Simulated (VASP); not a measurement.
# GaAs in VASP: relaxation of the atoms with PBE+D3(BJ)

Aim: the relaxation of the atoms of GaAs with PBE+D3(BJ).

Program: VASP 6.6.1. These are calculated values, not measurements. Logs are shortened: lines on timing, memory, paths and dates and some standing lists are left out, and cuts for length are marked.

## (1) The cell of the first run

The cell holds a slab with vacuum, 16 atoms: a = 8.027 Å, b = 8.027 Å, c = 20.096 Å, α = 90.00°, β = 90.00°, γ = 120.00°.

## (2) Relaxation of the atoms, PBE+D3(BJ)

Contents of INCAR:

```
PREC = Accurate ; ENCUT = 520
EDIFF = 1E-7 ; ISMEAR = 0
SIGMA = 0.05 ; LREAL = Auto
LASPH = True ; NELM = 60
ALGO = Normal ; ISIF = 2
LWAVE = False ; LCHARG = False
LDIPOL = True ; IDIPOL = 3
DIPOL = 0.5 0.5 0.500 ; GGA = PE
IVDW = 12 ; IBRION = 2
NSW = 90 ; EDIFFG = -0.03
```

Contents of KPOINTS:

```
regular mesh
0
Gamma
  2 2 1
```

Contents of POSCAR:

```
GaAs
1.0
    8.0267120225      0.0000000000      0.0000000000
   -4.0133560112      6.9513365203      0.0000000000
    0.0000000000      0.0000000000     20.0961143265
As Ga
8 8
Selective dynamics
Direct
    0.5000000000      0.0000000000      0.3980869073  F F F
    0.5000000000      0.5000000000      0.3980869073  F F F
    0.0000000000      0.0000000000      0.3980869073  F F F
    0.0000000000      0.5000000000      0.3980869073  F F F
    0.6666666667      0.8333333333      0.5611478556  T T T
    0.6666666667      0.3333333333      0.5611478556  T T T
    0.1666666667      0.8333333333      0.5611478556  T T T
    0.1666666667      0.3333333333      0.5611478556  T T T
    0.1666666667      0.8333333333      0.4388521444  F F F
    0.1666666667      0.3333333333      0.4388521444  F F F
    0.6666666667      0.8333333333      0.4388521444  F F F
    0.6666666667      0.3333333333      0.4388521444  F F F
    0.3333333333      0.6666666667      0.6019130927  T T T
    0.3333333333      0.1666666667      0.6019130927  T T T
    0.8333333333      0.6666666667      0.6019130927  T T T
    0.8333333333      0.1666666667      0.6019130927  T T T
```

Potentials or basis: VASP PAW PBE potentials, release 64 (As, Ga_d).

Launch:

```sh
cat potpaw_PBE.64/As/POTCAR potpaw_PBE.64/Ga_d/POTCAR > POTCAR
mpirun -np 2 vasp_std > vasp.out
```

OUTCAR:

```text
PREC = Accurate
   ENCUT = 520
   EDIFF = 1E-7
   ISMEAR = 0
   LREAL = Auto
   LASPH = True
   NELM = 60
   ISIF = 2
   GGA = PE
   IVDW = 12
   IBRION = 2
   NSW = 90
   EDIFFG = -0.03
 IVDW          = 12

 ion  position               nearest neighbor table
   1  0.500  0.000  0.398-  12 2.46   9 2.46  11 2.46
   2  0.500  0.500  0.398-  11 2.46  10 2.46  12 2.46
   3  0.000  0.000  0.398-  10 2.46  11 2.46   9 2.46
   4  0.000  0.500  0.398-   9 2.46  12 2.46  10 2.46
   5  0.667  0.833  0.561-  11 2.46  15 2.46  16 2.46  13 2.46
   6  0.667  0.333  0.561-  12 2.46  16 2.46  15 2.46  14 2.46
   7  0.167  0.833  0.561-   9 2.46  13 2.46  14 2.46  15 2.46
   8  0.167  0.333  0.561-  10 2.46  14 2.46  13 2.46  16 2.46
   9  0.167  0.833  0.439-   7 2.46   4 2.46   1 2.46   3 2.46
  10  0.167  0.333  0.439-   8 2.46   3 2.46   2 2.46   4 2.46
  11  0.667  0.833  0.439-   5 2.46   2 2.46   3 2.46   1 2.46
  12  0.667  0.333  0.439-   6 2.46   1 2.46   4 2.46   2 2.46
  13  0.333  0.667  0.602-   7 2.46   8 2.46   5 2.46
  14  0.333  0.167  0.602-   8 2.46   7 2.46   6 2.46
  15  0.833  0.667  0.602-   5 2.46   6 2.46   7 2.46
  16  0.833  0.167  0.602-   6 2.46   5 2.46   8 2.46
[... 7 lines left out ...]
 A1 = (   8.0267120225,   0.0000000000,   0.0000000000)
 A2 = (  -4.0133560112,   6.9513365203,   0.0000000000)
 A3 = (   0.0000000000,   0.0000000000,  20.0961143265)

Analysis of symmetry for initial positions (statically):
=====================================================================
 Subroutine PRICEL returns following result:

  LATTYP: Found a hexagonal cell.
 ALAT       =     4.0133560113
 C/A-ratio  =     5.0073091622
[... 12 lines left out ...]
 Subroutine GETGRP returns: Found  6 space group operations
 (whereof  6 operations were pure point group operations)
 out of a pool of 24 trial point group operations.

The static configuration has the point symmetry C_3v.

Analysis of symmetry for dynamics (positions and initial velocities):
=====================================================================
 Subroutine PRICEL returns following result:

  LATTYP: Found a hexagonal cell.
 ALAT       =     4.0133560113
 C/A-ratio  =     5.0073091622
[... 12 lines left out ...]
 Subroutine GETGRP returns: Found  6 space group operations
 (whereof  6 operations were pure point group operations)
 out of a pool of 24 trial point group operations.

The dynamic configuration has the point symmetry C_3v.

Analysis of constrained symmetry for selective dynamics:
=====================================================================
 Subroutine PRICEL returns following result:

  LATTYP: Found a hexagonal cell.
 ALAT       =     4.0133560113
 C/A-ratio  =     5.0073091622
[... 12 lines left out ...]
 Subroutine GETGRP returns: Found  6 space group operations
 (whereof  6 operations were pure point group operations)
 out of a pool of 24 trial point group operations.

The constrained configuration has the point symmetry C_3v.

[... 94 lines left out ...]
   ISMEAR =     0;   SIGMA  =   0.05  broadening in eV -4-tet -1-fermi 0-gaus
   EFERMI_NEDOS =   21; number of points for ismear=-14 and -15
   IALGO  =     38    algorithm
   IMIX   =      4    mixing-type and parameters
     AMIX     =   0.40;   BMIX     =  1.00
     AMIX_MAG =   1.60;   BMIX_MAG =  1.00
  volume/ion in A,a.u.               =      70.08       472.93
  Fermi-wavevector in a.u.,A,eV,Ry     =   0.825955  1.560828  9.281913  0.682201
  Thomas-Fermi vector in A             =   1.937903
   LORBIT       =      0    0 simple, 1 ext, 2 COOP (PROOUT), +10 PAW based schemes
   GGA     = PE    functional components
   LHFCALC =     F    Hartree Fock is set to
   AEXX    =    0.0000 exact exchange contribution
   IVDW    =    12    specifies the selected vdW correction
   LEPSILON=     F    determine dielectric tensor
   LRPA    =     F    only Hartree local field effects (RPA)
 conjugate gradient relaxation of ions
 non-spin polarized calculation
 Gauss-broadening in eV      SIGMA  =   0.05
  energy-cutoff  :      520.00
  volume of cell :     1121.29
 maximum number of plane-waves:     30212
 NGX is ok and might be reduce to    60

--------------------------------------- Ionic step        1  -------------------------------------------

 number of electron     143.9999890 magnetization

 Free energy of the ion-electron system (eV)
  ---------------------------------------------------
  ext. energy  EPLUGINS =         0.00000000
  ---------------------------------------------------
  free energy    TOTEN  =       -59.25793610 eV

  energy without entropy =      -59.23495064  energy(sigma->0) =      -59.24644337

------------------------ aborting loop because EDIFF is reached ----------------------------------------

 Edisp (eV)   -3.43477

 E8    (eV) :    -1.6062
[... 423 lines left out ...]
--------------------------------------- Ionic step        9  -------------------------------------------

 number of electron     143.9999912 magnetization

 dipolmoment           0.000000      0.000000     -0.649343 electrons x Angstroem

 Free energy of the ion-electron system (eV)
  ---------------------------------------------------
  ext. energy  EPLUGINS =         0.00000000
  ---------------------------------------------------
  free energy    TOTEN  =       -59.75667669 eV

  energy without entropy =      -59.73762022  energy(sigma->0) =      -59.74714846

 E-fermi :  -1.5837     XC(G=0):  -3.8079

 val. band max:       -1.5951950442   @ k =   0.0000   0.0000   0.0000
 cond. band min:      -1.1242339763   @ k =   0.5000   0.0000   0.0000
 fundamental gap:      0.4709610680
 Fermi energy:        -1.5836820812

 k-point     1 :       0.0000    0.0000    0.0000
  band No.  band energies     occupation
      1     -17.4575      2.00000
      2     -17.4427      2.00000
      3     -17.4427      2.00000
      4     -17.4427      2.00000
      5     -17.3693      2.00000
      6     -17.3693      2.00000
[... 76 lines left out ...]
     83       0.5500      0.00000
     84       0.5500      0.00000

 k-point     2 :       0.5000    0.0000    0.0000
  band No.  band energies     occupation
      1     -17.4446      2.00000
      2     -17.4446      2.00000
      3     -17.4345      2.00000
      4     -17.4345      2.00000
      5     -17.3722      2.00000
      6     -17.3722      2.00000
[... 76 lines left out ...]
     83       2.1994      0.00000
     84       2.1994      0.00000
 [bands above 84 left out]

------------------------ aborting loop because EDIFF is reached ----------------------------------------

 vacuum level on the upper side and lower side of the slab       (xc-potential included)        -1.087         0.960

 Edisp (eV)   -3.37253

 E8    (eV) :    -1.5739

  FORCE on cell =-STRESS in cart. coord.  units (eV):
  Direction    XX          YY          ZZ          XY          YZ          ZX
  --------------------------------------------------------------------------------------
  -------------------------------------------------------------------------------------
  Total       4.89730     4.89730    -0.26697     0.00000     0.00000    -0.00000
  in kB       6.99760     6.99760    -0.38146     0.00000     0.00000    -0.00000
  external pressure =        4.54 kB  Pullay stress =        0.00 kB
[... 31 lines left out ...]
  FREE ENERGIE OF THE ION-ELECTRON SYSTEM (eV)
  ---------------------------------------------------
  free  energy   TOTEN  =       -63.1292115566 eV

  energy  without entropy=      -63.1101550809  energy(sigma->0) =      -63.11968332

 reached required accuracy - stopping structural energy minimisation

 vacuum level on the upper side and lower side of the slab         1.650         3.753
```

CONTCAR:

```text
GaAs
   1.00000000000000
     8.0267120224999999    0.0000000000000000    0.0000000000000000
    -4.0133560112000000    6.9513365202999999    0.0000000000000000
     0.0000000000000000    0.0000000000000000   20.0961143265000004
  As              Ga
     8     8
[... 15 lines left out ...]
     0.3333333332999970    0.1666666667000030    0.6001076854545211   T   T   T
     0.8333333332999970    0.6666666667000030    0.6001076854545211   T   T   T
     0.8333333332999970    0.1666666667000030    0.6001076854545211   T   T   T

  0.00000000E+00  0.00000000E+00  0.00000000E+00
  0.00000000E+00  0.00000000E+00  0.00000000E+00
  0.00000000E+00  0.00000000E+00  0.00000000E+00
  0.00000000E+00  0.00000000E+00  0.00000000E+00
  0.00000000E+00  0.00000000E+00  0.00000000E+00
  0.00000000E+00  0.00000000E+00  0.00000000E+00
[... 8 lines left out ...]
  0.00000000E+00  0.00000000E+00  0.00000000E+00
  0.00000000E+00  0.00000000E+00  0.00000000E+00
```

Wall time 29 min (2 MPI ranks of Intel Xeon Platinum 8488C (Sapphire Rapids), shared host); peak memory 0.69 GiB.

What came out:

```yaml
Free_energy: -63.1292 eV
Energy_gained_by_relaxing: 27.3 meV/atom
Ionic_steps: 9
Band_gap_on_the_k_mesh: zero (filled and empty bands touch)
Dispersion_energy_per_atom: -0.211 eV
```

Step by step:
| step | energy change (eV) | largest force on free atoms (eV/Å) | pressure (GPa) |
| --- | --- | --- | --- |
| 1 | 0.0000 | 1.2377 | 0.24 |
| 2 | -0.2527 | 0.6733 | 0.26 |
| 3 | -0.4046 | 0.2222 | 0.43 |
| 4 | -0.4271 | 0.0859 | 0.52 |
| 5 | -0.4297 | 0.0586 | 0.57 |
| 6 | -0.4297 | 0.0554 | 0.56 |
| 7 | -0.4306 | 0.0515 | 0.55 |
| 8 | -0.4332 | 0.0430 | 0.52 |
| 9 | -0.4365 | 0.0260 | 0.45 |

Final structure:
```cif
data_structure
_symmetry_space_group_name_H-M 'P 1'
_symmetry_Int_Tables_number 1
_cell_length_a 8.0267
_cell_length_b 8.0267
_cell_length_c 20.0961
_cell_angle_alpha 90.000
_cell_angle_beta 90.000
_cell_angle_gamma 120.000
_cell_volume 1121.29
loop_
_atom_site_label
_atom_site_type_symbol
_atom_site_fract_x
_atom_site_fract_y
_atom_site_fract_z
_atom_site_occupancy
As1 As 0.50000 0.00000 0.39809 1
As2 As 0.50000 0.50000 0.39809 1
As3 As 0.00000 0.00000 0.39809 1
As4 As 0.00000 0.50000 0.39809 1
As5 As 0.66667 0.83333 0.57245 1
As6 As 0.66667 0.33333 0.57245 1
As7 As 0.16667 0.83333 0.57245 1
As8 As 0.16667 0.33333 0.57245 1
Ga1 Ga 0.16667 0.83333 0.43885 1
Ga2 Ga 0.16667 0.33333 0.43885 1
Ga3 Ga 0.66667 0.83333 0.43885 1
Ga4 Ga 0.66667 0.33333 0.43885 1
Ga5 Ga 0.33333 0.66667 0.60011 1
Ga6 Ga 0.33333 0.16667 0.60011 1
Ga7 Ga 0.83333 0.66667 0.60011 1
Ga8 Ga 0.83333 0.16667 0.60011 1
```

Levels at points of the mesh, in eV from the Fermi level:
| k point | band 70 | band 71 | band 72 | band 73 | band 74 | band 75 |
| --- | --- | --- | --- | --- | --- | --- |
| (0.00, 0.00, 0.00) | -1.15 | -0.02 | -0.01 | -0.01 | 0.60 | 0.60 |
| (0.50, 0.00, 0.00) | -0.81 | -0.52 | -0.52 | 0.46 | 0.46 | 0.90 |

Caveat: the k points lie up to 0.45 Å⁻¹ apart.

The gap in the log of VASP goes by the Fermi energy; the results here count the filled bands.